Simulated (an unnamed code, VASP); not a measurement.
**Al2GaN3: VASP beside the unnamed code**

```xyz
12
Lattice="3.1219 0.0000 0.0000 0.0000 3.1219 0.0000 0.0000 0.0000 13.2212" Properties=species:S:1:pos:R:3 pbc="T T T"
Al    0.0000    0.0000    0.0661
Al    1.5610    1.5610    2.2249
Al    0.0000    0.0000    4.3857
Al    1.5610    1.5610    6.5444
N     3.1219    1.5610    3.3053
N     1.5610    3.1219    1.1446
N     3.1219    1.5610    7.6105
N     1.5610    3.1219    5.4660
N     3.1219    1.5610   12.2213
N     1.5610    3.1219    9.9159
Ga    0.0000    0.0000    8.7683
Ga    1.5610    1.5610   11.0634
```

Alike in both runs: functional r2SCAN; k mesh 10 × 10 × 2; occupations gaussian, width 0.02 eV; no spin polarisation.

The unnamed code relaxed the structure, and its values are those at the end. VASP's run is a single point on that final structure, the one shown.

|  | VASP | unnamed code |
| --- | --- | --- |
| version | VASP 6.6.1 | unnamed code |
| potentials or method | VASP PAW PBE potentials, release 64 (Al, N, Ga_d) | scalar-relativistic, plane waves, PAW |
| plane-wave cutoff (eV) | 520 | 500 |
| valence electrons in the cell | 68 | 68 |

```csv
,VASP,unnamed code,unnamed code less VASP
gap on the k mesh at the Fermi level (eV),3.53,3.53,-0.004
least direct gap on the mesh (eV),3.53,3.53,-0.004
pressure (GPa),0.1,0.0,-0.13
rms of the force components (eV/Å),0.022,0.000,-0.0213
```

VASP's potentials were made for PBE, not for r2SCAN. The functional is the same, so the differences come from potentials, cutoffs and numerics.

Run times:

|  | VASP | unnamed code |
| --- | --- | --- |
| wall time | not given | 61 s |
| run on | 1 core | 2 threads |
| processor | Intel Xeon 8259CL | Intel Xeon Gold 6455B (Sapphire Rapids) |
| launch command | `mpirun -np 1 vasp_std > vasp.out` | `dft run input.yaml --threads 2 --pin off --max-ram 5120MiB --backend cpu --events-out ev --progress --plain --runs-dir out` |

Each time is that of a single run on a shared host, so it is rough. The unnamed code's time covers its whole relaxation, of 5 steps. The unnamed code was a development build. These times show the scale of the cost.
